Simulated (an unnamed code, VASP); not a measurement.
**Ga3BSb2: VASP beside the unnamed code**

```
Ga B Sb
1.0
     5.09124    0.00000    0.00000
    -2.54562    4.40915    0.00000
     0.00000    0.00000    6.07186
Ga B Sb
3 1 2
Direct
  0.33333 0.66667 0.72830
  0.66667 0.33333 0.27170
  0.00000 0.00000 0.00000
  0.00000 0.00000 0.50000
  0.33333 0.66667 0.23351
  0.66667 0.33333 0.76649
```

Change from the starting cell: species swapped into the Ti3NbAl2 type (P-3m1, No. 164).

Alike in both runs: task single point; functional PBE; k mesh 6 × 6 × 4; occupations gaussian, width 0.1 eV; no spin polarisation.

```csv
,VASP,unnamed code
version,VASP 6.6.1,unnamed code
potentials or method,"VASP PAW PBE potentials, release 64 (Ga_d, B, Sb)","scalar-relativistic, plane waves, PAW"
plane-wave cutoff (eV),520,420
valence electrons in the cell,52,72
```

|  | VASP | unnamed code | unnamed code less VASP |
| --- | --- | --- | --- |
| gap on the k mesh at the Fermi level (eV) | none | none | - |
| pressure (GPa) | -3.5 | -3.5 | -0.01 |
| traceless stress, the component that is largest in VASP (GPa) | -0.98 | -0.98 | +0.002 |
| rms of the force components (eV/Å) | 0.164 | 0.164 | 0.0000 |

Atom by atom the forces differ by 0.000 eV/Å (rms over components). A gap of «none» marks a metal or a gap that the smearing closes. The functional is the same, so the differences come from potentials, cutoffs and numerics. VASP's potentials hold 52 valence electrons a cell and the unnamed code's 72, so a difference there can come from the potentials and not from the codes.

Neither program's run includes spin-orbit coupling.

How long it took:

|  | VASP | unnamed code |
| --- | --- | --- |
| wall time | not given | 3.7 s |
| run on | 1 core | 1 thread |
| processor | Intel Xeon 6975P-C (Granite Rapids) | AMD EPYC 9R45 (Zen 5) |
| launch command | `mpirun -np 1 vasp_std > vasp.out` | `dft run input.yaml --threads 1 --pin off --max-ram 2560MiB --backend cpu --events-out ev --progress --plain --runs-dir out` |

Each time is that of a single run on a shared host, so it is rough. A run may also have computed things that aren't shown. The unnamed code was a development build. These times show the scale of the cost.
